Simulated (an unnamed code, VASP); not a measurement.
One calculation of Ti3Zn, two programs

INCAR

```
SYSTEM = Ti3Zn
PREC = Accurate ; ENCUT = 520
EDIFF = 1E-6 ; ISMEAR = 0
SIGMA = 0.15 ; LREAL = .FALSE.
LASPH = .TRUE. ; NELM = 100
ALGO = Fast ; ISIF = 2
LWAVE = .FALSE. ; LCHARG = .FALSE.
GGA = CA ; NBANDS = 32
```

The input KPOINTS:

```
Automatic mesh
0
G
  12 12 12
  0 0 0
```

Contents of POSCAR:

```
Ti3Zn
1.0
    3.9125635002      0.1059507223      0.1059507223
    0.1059507223      3.9125635002      0.1059507223
    0.1059507223      0.1059507223      3.9125635002
Ti Zn
3 1
Direct
    0.0000000000      0.5000000000      0.5000000000
    0.5000000000      0.0000000000      0.5000000000
    0.5000000000      0.5000000000      0.0000000000
    0.0000000000      0.0000000000      0.0000000000
```

Input for the unnamed code:

```yaml
crystal:
  lattice:
    - [3.9125635002, 0.1059507223, 0.1059507223]
    - [0.1059507223, 3.9125635002, 0.1059507223]
    - [0.1059507223, 0.1059507223, 3.9125635002]
  atoms:
    - { symbol: Ti, position: [0.0, 0.5, 0.5] }
    - { symbol: Ti, position: [0.5, 0.0, 0.5] }
    - { symbol: Ti, position: [0.5, 0.5, 0.0] }
    - { symbol: Zn, position: [0.0, 0.0, 0.0] }
basis:
  ecutwfc: 520.0
kpoints:
  mp_grid: { grid: [12, 12, 12] }
hamiltonian:
  xc: lda
scf:
  occupations: { method: gaussian, width: 0.15 }
output:
  forces: true
  stress: true
  eigenvalues: true
```

Alike in both runs: task single point; functional LDA; k mesh 12 × 12 × 12; occupations gaussian, width 0.15 eV; no spin polarisation.

```csv
,VASP,unnamed code
version,VASP 6.6.1,unnamed code
potentials or method,"VASP PAW LDA potentials, release 64 (Ti_sv, Zn)","scalar-relativistic, plane waves, PAW"
plane-wave cutoff (eV),520,520
valence electrons in the cell,48,48
```

```csv
,VASP,unnamed code,unnamed code less VASP
gap on the k mesh at the Fermi level (eV),none,none,-
pressure (GPa),0.9,0.7,-0.19
"traceless stress, the component that is largest in VASP (GPa)",-4.56,-4.54,+0.014
```

LDA's correlation is that of Perdew and Zunger in VASP and of Perdew and Wang (1992) in the unnamed code. A gap of «none» marks a metal or a gap that the smearing closes.

Cost of the runs:

- unnamed code: 7.2 s of wall time on 2 threads of an Intel Xeon Platinum 8488C (Sapphire Rapids), started by `dft run input.yaml --threads 2 --pin off --max-ram 4096MiB --backend cpu --events-out ev --progress --plain --runs-dir out`.

Each time is that of a single run on a shared host, so it is rough. A time includes anything else that the run computed. The unnamed code was a development build.
